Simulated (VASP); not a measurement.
# ZrO2 (Fm-3m) in VASP: single point with PBE+D3(BJ)

Aim: the single point of ZrO2 with PBE+D3(BJ).

Everything below comes from runs of VASP 6.6.1. Logs are shortened: lines on timing, memory, paths and dates and some standing lists are left out, and cuts for length are marked.

### Step 1. The cell of the first run

The structure is cubic, space group Fm-3m (No. 225). Conventional cell: a = 5.088 Å, b = 5.088 Å, c = 5.088 Å, α = 90.00°, β = 90.00°, γ = 90.00°. Within 2.9 Å of Zr (site symmetry m-3m) lie 8 O at 2.20 Å. O (site symmetry -43m) has 4 Zr at 2.20 Å and 6 O at 2.54 Å within 2.9 Å.

### Step 2. Single point, PBE+D3(BJ)

The input, INCAR:

```
ALGO = Normal ; EDIFF = 1E-6
ENCUT = 600 ; GGA = PE
GGA_COMPAT = False ; ISIF = 2
ISMEAR = 0 ; IVDW = 12
LASPH = True ; LCHARG = False
LREAL = False ; LWAVE = False
NBANDS = 19 ; NELM = 120
PREC = Accurate ; SIGMA = 0.02
```

The input, KPOINTS:

```
k-points
0
Gamma
  8 8 8
```

The input, POSCAR:

```
ZrO2
1.0
    0.0000000000      2.5437752508      2.5437752508
    2.5437752508      0.0000000000      2.5437752508
    2.5437752508      2.5437752508      0.0000000000
Zr O
1 2
Direct
    0.0000000000      0.0000000000      0.0000000000
    0.2500000000      0.2500000000      0.2500000000
    0.7500000000      0.7500000000      0.7500000000
```

Potentials or basis: VASP PAW PBE potentials, release 64 (Zr_sv, O).

Command:

```
$ cat potpaw_PBE.64/Zr_sv/POTCAR potpaw_PBE.64/O/POTCAR > POTCAR
$ mpirun -np 1 vasp_std > vasp.out
```

OUTCAR:

```text
EDIFF = 1E-6
   ENCUT = 600
   GGA = PE
   ISIF = 2
   ISMEAR = 0
   IVDW = 12
   LASPH = True
   LREAL = False
   NELM = 120
   PREC = Accurate
 IVDW          = 12

 ion  position               nearest neighbor table
   1  0.000  0.000  0.000-   3 2.20   3 2.20   3 2.20   2 2.20   3 2.20   2 2.20   2 2.20   2 2.20

   2  0.250  0.250  0.250-   1 2.20   1 2.20   1 2.20   1 2.20
   3  0.750  0.750  0.750-   1 2.20   1 2.20   1 2.20   1 2.20

  LATTYP: Found a face centered cubic cell.
 ALAT       =     5.0875505016

  Lattice vectors:

 A1 = (   0.0000000000,   2.5437752508,   2.5437752508)
 A2 = (   2.5437752508,   0.0000000000,   2.5437752508)
 A3 = (   2.5437752508,   2.5437752508,   0.0000000000)

Analysis of symmetry for initial positions (statically):
=====================================================================
 Subroutine PRICEL returns:
 Original cell was already a primitive cell.

 Routine SETGRP: Setting up the symmetry group for a
 face centered cubic supercell.

 Subroutine GETGRP returns: Found 48 space group operations
 (whereof 48 operations were pure point group operations)
 out of a pool of 48 trial point group operations.

The static configuration has the point symmetry O_h .

Analysis of symmetry for dynamics (positions and initial velocities):
=====================================================================
 Subroutine PRICEL returns:
 Original cell was already a primitive cell.

 Routine SETGRP: Setting up the symmetry group for a
 face centered cubic supercell.

 Subroutine GETGRP returns: Found 48 space group operations
 (whereof 48 operations were pure point group operations)
 out of a pool of 48 trial point group operations.

The dynamic configuration has the point symmetry O_h .

 Subroutine INISYM returns: Found 48 space group operations
 (whereof 48 operations are pure point group operations),
 and found     1 'primitive' translations

----------------------------------------------------------------------------------------

                                     Primitive cell

  volume of cell :      32.9205

  direct lattice vectors                    reciprocal lattice vectors
     0.000000000  2.543775251  2.543775251    -0.196558245  0.196558245  0.196558245
     2.543775251  0.000000000  2.543775251     0.196558245 -0.196558245  0.196558245
     2.543775251  2.543775251  0.000000000     0.196558245  0.196558245 -0.196558245

  length of vectors
     3.597441459  3.597441459  3.597441459     0.340448868  0.340448868  0.340448868

  position of ions in fractional coordinates (direct lattice)
     0.000000000  0.000000000  0.000000000
     0.250000000  0.250000000  0.250000000
     0.750000000  0.750000000  0.750000000

  ion indices of the primitive-cell ions
   primitive index   ion index
                 1           1
                 2           2
                 3           3

----------------------------------------------------------------------------------------

 KPOINTS: k-points

Automatic generation of k-mesh.
 Grid dimensions read from file:
 generate k-points for:    8    8    8

 Generating k-lattice:

  Cartesian coordinates                     Fractional coordinates (reciprocal lattice)
    -0.024569781  0.024569781  0.024569781     0.125000000  0.000000000  0.000000000
     0.024569781 -0.024569781  0.024569781     0.000000000  0.125000000  0.000000000
     0.024569781  0.024569781 -0.024569781     0.000000000  0.000000000  0.125000000

  Length of vectors
     0.042556108  0.042556108  0.042556108

  Shift w.r.t. Gamma in fractional coordinates (k-lattice)
     0.000000000  0.000000000  0.000000000

 Subroutine IBZKPT returns following result:
 ===========================================

 Found     29 irreducible k-points:

 Following reciprocal coordinates:
            Coordinates               Weight
  0.000000  0.000000  0.000000      1.000000
  0.125000  0.000000  0.000000      8.000000
  0.250000  0.000000  0.000000      8.000000
  0.375000  0.000000  0.000000      8.000000
  0.500000  0.000000  0.000000      4.000000
  0.125000  0.125000  0.000000      6.000000
[... 16 lines left out ...]
  0.500000  0.250000  0.125000     48.000000
 -0.375000  0.250000  0.125000     24.000000
 [... further k-points ...]
   k-points           NKPTS =     29   k-points in BZ     NKDIM =     29   number of bands    NBANDS=     19
   number of dos      NEDOS =    301   number of ions     NIONS =      3
   total plane-waves  NPLWV =  27000
   dimension x,y,z NGX =    30 NGY =   30 NGZ =   30
   dimension x,y,z NGXF=    60 NGYF=   60 NGZF=   60
   ions per type =               1   2
   NGX,Y,Z   is equivalent  to a cutoff of  13.86, 13.86, 13.86 a.u.
   NGXF,Y,Z  is equivalent  to a cutoff of  27.73, 27.73, 27.73 a.u.
 SYSTEM =  unknown system
   PREC   = accura    normal or accurate (medium, high low for compatibility)
   ISTART =      0    job   : 0-new  1-cont  2-samecut
   ICHARG =      2    charge: 1-file 2-atom 10-const
   ISPIN  =      1    spin polarized calculation?
   LNONCOLLINEAR =      F non collinear calculations
   LSORBIT =      F    spin-orbit coupling
   LASPH  =      T    aspherical Exc in radial PAW
   ENCUT  =  600.0 eV  44.10 Ry    6.64 a.u.   7.18  7.18  7.18*2*pi/ulx,y,z
   NELM   =    120;   NELMIN=  2; NELMDL= -5     # of ELM steps
   EDIFF  = 0.1E-05   stopping-criterion for ELM
   LREAL  =      F    real-space projection
   EDIFFG = 0.1E-04   stopping-criterion for IOM
   NSW    =      0    number of steps for IOM
   IBRION =     -1    ionic relax: 0-MD 1-quasi-New 2-CG
   NFREE  =      0    steps in history (QN), initial steepest desc. (CG)
   ISIF   =      2    stress and relaxation
   ISYM   =      2    0-nonsym 1-usesym 2-fastsym
   POTIM  = 0.5000    time-step for ionic-motion
   TEBEG  =    0.0;   TEEND  =   0.0 temperature during run
   PSTRESS=    0.0 pullay stress
   NELECT =      24.0000    total number of electrons
   NUPDOWN=      -1.0000    fix difference up-down
   EMIN   =  10.00;   EMAX   =-10.00  energy-range for DOS
   EFERMI =   0.00;   METHOD = LEGACY
   ISMEAR =     0;   SIGMA  =   0.02  broadening in eV -4-tet -1-fermi 0-gaus
   EFERMI_NEDOS =   21; number of points for ismear=-14 and -15
   IALGO  =     38    algorithm
   IMIX   =      4    mixing-type and parameters
     AMIX     =   0.40;   BMIX     =  1.00
     AMIX_MAG =   1.60;   BMIX_MAG =  1.00
  volume/ion in A,a.u.               =      10.97        74.05
  Fermi-wavevector in a.u.,A,eV,Ry     =   1.473409  2.784338 29.537332  2.170933
  Thomas-Fermi vector in A             =   2.588305
   LORBIT       =      0    0 simple, 1 ext, 2 COOP (PROOUT), +10 PAW based schemes
   GGA     = PE    functional components
   LHFCALC =     F    Hartree Fock is set to
   AEXX    =    0.0000 exact exchange contribution
   IVDW    =    12    specifies the selected vdW correction
   LEPSILON=     F    determine dielectric tensor
   LRPA    =     F    only Hartree local field effects (RPA)
 non-spin polarized calculation
 Gauss-broadening in eV      SIGMA  =   0.02
  energy-cutoff  :      600.00
  volume of cell :       32.92
 maximum number of plane-waves:      1121
 NGX is ok and might be reduce to    30
   NGX = 15   NGY = 15   NGZ = 15

 number of electron      23.9999995 magnetization

 Free energy of the ion-electron system (eV)
  ---------------------------------------------------
  ext. energy  EPLUGINS =         0.00000000
  ---------------------------------------------------
  free energy    TOTEN  =       -28.56450816 eV

  energy without entropy =      -28.56450816  energy(sigma->0) =      -28.56450816

 E-fermi :   7.4495     XC(G=0): -11.7903

 val. band max:        7.2378691602   @ k =   0.5000   0.5000   0.0000
 cond. band min:      10.5959659976   @ k =   0.0000   0.0000   0.0000
 fundamental gap:      3.3580968374
 Fermi energy:         7.4495265901

 k-point     1 :       0.0000    0.0000    0.0000
  band No.  band energies     occupation
      1     -40.8429      2.00000
      2     -18.6634      2.00000
      3     -18.6634      2.00000
      4     -18.6634      2.00000
      5     -10.9648      2.00000
      6      -8.4027      2.00000
[... 11 lines left out ...]
     18      16.6223      0.00000
     19      21.6358      0.00000

 k-point     2 :       0.1250    0.0000    0.0000
  band No.  band energies     occupation
      1     -40.8361      2.00000
      2     -18.7757      2.00000
      3     -18.6739      2.00000
      4     -18.6739      2.00000
      5     -10.7473      2.00000
      6      -8.5590      2.00000
[... 11 lines left out ...]
     18      16.3946      0.00000
     19      21.3020      0.00000

 k-point     3 :       0.2500    0.0000    0.0000
  band No.  band energies     occupation
      1     -40.8194      2.00000
      2     -19.0283      2.00000
      3     -18.6988      2.00000
      4     -18.6988      2.00000
      5     -10.2798      2.00000
      6      -8.8384      2.00000
[... 11 lines left out ...]
     18      16.3394      0.00000
     19      20.6183      0.00000

 k-point     4 :       0.3750    0.0000    0.0000
  band No.  band energies     occupation
      1     -40.8027      2.00000
      2     -19.2599      2.00000
      3     -18.7236      2.00000
      4     -18.7236      2.00000
      5     -10.0155      2.00000
      6      -8.8609      2.00000
[... 11 lines left out ...]
     18      16.6422      0.00000
     19      20.7150      0.00000

 k-point     5 :       0.5000    0.0000    0.0000
  band No.  band energies     occupation
      1     -40.7958      2.00000
      2     -19.3507      2.00000
      3     -18.7338      2.00000
      4     -18.7338      2.00000
      5     -10.0045      2.00000
      6      -8.7559      2.00000
[... 11 lines left out ...]
     18      16.2820      0.00000
     19      21.2679      0.00000

 k-point     6 :       0.1250    0.1250    0.0000
  band No.  band energies     occupation
      1     -40.8338      2.00000
      2     -18.7885      2.00000
      3     -18.6895      2.00000
      4     -18.6895      2.00000
      5     -10.6688      2.00000
      6      -8.6154      2.00000
[... 11 lines left out ...]
     18      16.3207      0.00000
     19      21.3913      0.00000

 k-point     7 :       0.2500    0.1250    0.0000
  band No.  band energies     occupation
      1     -40.8204      2.00000
      2     -18.9753      2.00000
      3     -18.7190      2.00000
      4     -18.7180      2.00000
      5     -10.2587      2.00000
      6      -8.8725      2.00000
[... 11 lines left out ...]
     18      16.2597      0.00000
     19      21.1426      0.00000

 k-point     8 :       0.3750    0.1250    0.0000
  band No.  band energies     occupation
      1     -40.8037      2.00000
      2     -19.1906      2.00000
      3     -18.7660      2.00000
      4     -18.7427      2.00000
      5      -9.8916      2.00000
      6      -8.9971      2.00000
[... 256 lines left out ...]
 k-point    20 :      -0.3750    0.3750    0.0000
  band No.  band energies     occupation
      1     -40.7815      2.00000
      2     -19.2577      2.00000
      3     -19.0191      2.00000
      4     -18.8047      2.00000
      5      -9.4486      2.00000
      6      -9.0154      2.00000
[... 11 lines left out ...]
     18      19.4119      0.00000
     19      22.0577      0.00000

 k-point    21 :       0.5000    0.5000    0.0000
  band No.  band energies     occupation
      1     -40.7802      2.00000
      2     -19.4058      2.00000
      3     -18.8385      2.00000
      4     -18.8385      2.00000
      5      -9.6189      2.00000
      6      -8.8405      2.00000
[... 11 lines left out ...]
     18      20.7213      0.00000
     19      20.9120      0.00000

 k-point    22 :       0.3750    0.2500    0.1250
  band No.  band energies     occupation
      1     -40.8070      2.00000
      2     -19.1071      2.00000
      3     -18.8100      2.00000
      4     -18.7316      2.00000
      5      -9.8485      2.00000
      6      -9.0915      2.00000
[... 11 lines left out ...]
     18      17.0110      0.00000
     19      21.4101      0.00000

 k-point    23 :       0.5000    0.2500    0.1250
  band No.  band energies     occupation
      1     -40.7936      2.00000
      2     -19.2164      2.00000
      3     -18.9020      2.00000
      4     -18.7599      2.00000
      5      -9.5942      2.00000
      6      -9.1122      2.00000
[... 11 lines left out ...]
     18      17.8174      0.00000
     19      21.5818      0.00000

 k-point    24 :      -0.3750    0.2500    0.1250
  band No.  band energies     occupation
      1     -40.7880      2.00000
      2     -19.2573      2.00000
      3     -18.9406      2.00000
      4     -18.7737      2.00000
      5      -9.6081      2.00000
      6      -8.9888      2.00000
[... 11 lines left out ...]
     18      17.9174      0.00000
     19      21.8424      0.00000

 [... further k-points ...]

------------------------ aborting loop because EDIFF is reached ----------------------------------------

 Edisp (eV)   -0.80223

 E8    (eV) :    -0.3429

  FORCE on cell =-STRESS in cart. coord.  units (eV):
  Direction    XX          YY          ZZ          XY          YZ          ZX
  --------------------------------------------------------------------------------------
  -------------------------------------------------------------------------------------
  Total       0.01823     0.01823     0.01823     0.00000     0.00000     0.00000
  in kB       0.88704     0.88704     0.88704     0.00000     0.00000     0.00000
  external pressure =        0.89 kB  Pullay stress =        0.00 kB

 VOLUME and BASIS-vectors are now :
 -----------------------------------------------------------------------------
  energy-cutoff  :      600.00
  volume of cell :       32.92
      direct lattice vectors                 reciprocal lattice vectors
     0.000000000  2.543775251  2.543775251    -0.196558245  0.196558245  0.196558245
     2.543775251  0.000000000  2.543775251     0.196558245 -0.196558245  0.196558245
     2.543775251  2.543775251  0.000000000     0.196558245  0.196558245 -0.196558245

 POSITION                                       TOTAL-FORCE (eV/Angst)
 -----------------------------------------------------------------------------------
      0.00000      0.00000      0.00000        -0.000000     -0.000000     -0.000000
      1.27189      1.27189      1.27189         0.000000      0.000000      0.000000
      3.81566      3.81566      3.81566        -0.000000     -0.000000      0.000000
 -----------------------------------------------------------------------------------
    total drift:                                0.000000     -0.000000      0.000000

  FREE ENERGIE OF THE ION-ELECTRON SYSTEM (eV)
  ---------------------------------------------------
  free  energy   TOTEN  =       -29.3667387197 eV

  energy  without entropy=      -29.3667387197  energy(sigma->0) =      -29.36673872
```

It took 21 s on 1 thread of AMD EPYC 7R13 (Zen 3), shared host; peak memory 0.16 GiB.

What came out:

```
Free energy                : -29.3667 eV
Pressure                   : 0.1 GPa
Band gap on the k mesh     : 3.36 eV (least direct gap 3.80 eV)
Dispersion energy per atom : -0.267 eV
```

Levels at points of the mesh, in eV from the valence-band top:
```csv
k point,band 10,band 11,band 12,band 13,band 14,band 15
"(0.00, 0.00, 0.00)",-0.53,-0.53,-0.53,3.36,3.36,6.59
"(0.50, 0.00, 0.00)",-2.47,-1.64,-1.64,4.00,4.00,6.10
"(0.50, 0.50, 0.00)",-1.51,-1.51,0.00,3.80,4.75,5.84
```

A k mesh can miss the band edges.
